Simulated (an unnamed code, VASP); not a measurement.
## Two plane-wave programs on TePt

Contents of INCAR:

```
PREC = Accurate ; ENCUT = 400
EDIFF = 1E-6 ; ISMEAR = 0
SIGMA = 0.1 ; LREAL = False
LASPH = True ; NELM = 120
ALGO = Normal ; ISIF = 2
LWAVE = False ; LCHARG = False
LDIPOL = True ; IDIPOL = 3
DIPOL = 0.5 0.5 0.407 ; GGA = PE
IVDW = 12 ; NBANDS = 42
GGA_COMPAT = False ; NELMDL = -8
```

Contents of KPOINTS:

```
regular mesh
0
Gamma
  9 9 1
```

File POSCAR:

```
TePt
1.0
    3.9425953889      0.0000000000      0.0000000000
   -1.9712976944      3.4143877636      0.0000000000
    0.0000000000      0.0000000000     25.5723229268
Te Pt
4 4
Direct
    0.0000000000      0.0000000000      0.1759714991
    0.0000000000      0.0000000000      0.3338046953
    0.1666666667      0.6666666667      0.4796655157
    0.1666666667      0.6666666667      0.6374987119
    0.6666666667      0.3333333333      0.2255944500
    0.3333333333      0.6666666667      0.2841817444
   -0.5000000000      0.3333333333      0.5292884666
   -0.1666666667      0.0000000000      0.5878757610
```

Input for the unnamed code:

```yaml
crystal:
  lattice:
    - [3.9425953889, 0.0, 0.0]
    - [-1.9712976944, 3.4143877636, 0.0]
    - [0.0, 0.0, 25.5723229268]
  atoms:
    - { symbol: Te, position: [0.0, 0.0, 0.1759714991] }
    - { symbol: Pt, position: [0.6666666667, 0.3333333333, 0.22559445] }
    - { symbol: Pt, position: [0.3333333333, 0.6666666667, 0.2841817444] }
    - { symbol: Te, position: [0.0, 0.0, 0.3338046953] }
    - { symbol: Te, position: [0.1666666667, 0.6666666667, 0.4796655157] }
    - { symbol: Pt, position: [-0.5, 0.3333333333, 0.5292884666] }
    - { symbol: Pt, position: [-0.1666666667, 0.0, 0.587875761] }
    - { symbol: Te, position: [0.1666666667, 0.6666666667, 0.6374987119] }
basis:
  ecutwfc: 420
kpoints:
  mp_grid: { grid: [9, 9, 1] }
hamiltonian:
  xc: pbe
  pseudopotentials: { kind: paw, paw: { folder: soft_1 } }
  dispersion: d3bj
scf:
  occupations: { method: gaussian, width: 0.1 }
output:
  forces: true
  eigenvalues: true
efield:
  axis: 3
  dipole_correction: true
  ramp_width: 0.04
```

Alike in both runs: task single point; functional PBE; dispersion D3(BJ); k mesh 9 × 9 × 1; occupations gaussian, width 0.1 eV; no spin polarisation.

```csv
,VASP,unnamed code
version,VASP 6.6.1,unnamed code
potentials or method,"VASP PAW PBE potentials, release 64 (Te, Pt), cutoff 400 eV","scalar-relativistic, plane waves, PAW"
valence electrons in the cell,64,136
```

```csv
,VASP,unnamed code,unnamed code less VASP
gap on the k mesh at the Fermi level (eV),none,none,-
rms of the force components (eV/Å),0.070,0.075,+0.0054
```

A gap of «none» marks a metal or a gap that the smearing closes. VASP's potentials hold 64 valence electrons a cell and the unnamed code's 136, so a difference there can come from the potentials and not from the codes.

Spin-orbit coupling is off throughout.

Time and hardware:

- unnamed code: 125 s of wall time on 1 thread of an Arm Neoverse V1, started by `dft run input.yaml --threads 1 --pin off --max-ram 3072MiB --backend cpu --events-out ev --progress --plain --runs-dir out`.

Each run was timed once on a host shared with other jobs, which can slow it. A run may also have computed things that aren't shown. The unnamed code was a development build. These times show the scale of the cost.
